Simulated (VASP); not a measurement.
**FeO: single point with PBE0**

FeO:

```
Fe O
1.0
     0.00000    1.98223    1.98223
     1.98223    0.00000    1.98223
     1.98223    1.98223    0.00000
Fe O
1 1
Direct
  0.00000 0.00000 0.00000
  0.50000 0.50000 0.50000
```

```json
{
  "Program": "VASP 6.6.1",
  "Task": "single point",
  "Functional": "PBE0",
  "Potentials or basis": "VASP PAW PBE potentials, release 64 (Fe, O)",
  "Cutoff": "520 eV",
  "k mesh": "5 × 5 × 5",
  "Occupations": "fermi-dirac, width 0.1 eV",
  "Spin": "no spin polarisation",
  "Dipole correction": "no",
  "Grid for exact exchange (PRECFOCK)": "Normal",
  "Further INCAR settings": "ALGO = Normal; EDIFF = 1e-06; NBANDS = 14",
  "Share of exact exchange": "0.25"
}
```

```yaml
Pressure: 31.1 GPa
Band_gap_on_the_k_mesh: 3.31 eV (least direct gap 4.11 eV)
```

Levels at points of the mesh, in eV from the valence-band top:
```
           k point  band 4  band 5  band 6  band 7  band 8  band 9  band 10  band 11
(0.00, 0.00, 0.00)   -3.45   -2.05   -2.05   -2.05    3.31    3.31     6.35    20.75
```

Run time: 4.3 min on 1 thread of Intel Xeon 8481C, on a shared host, peak memory 0.14 GiB.

Caveat: the k points lie up to 0.55 Å⁻¹ apart; the PAW data sets were made with another functional, which shifts forces and pressure a little; an odd mesh through Γ misses points on the zone boundary, where band edges can lie; the run has no spin polarisation.
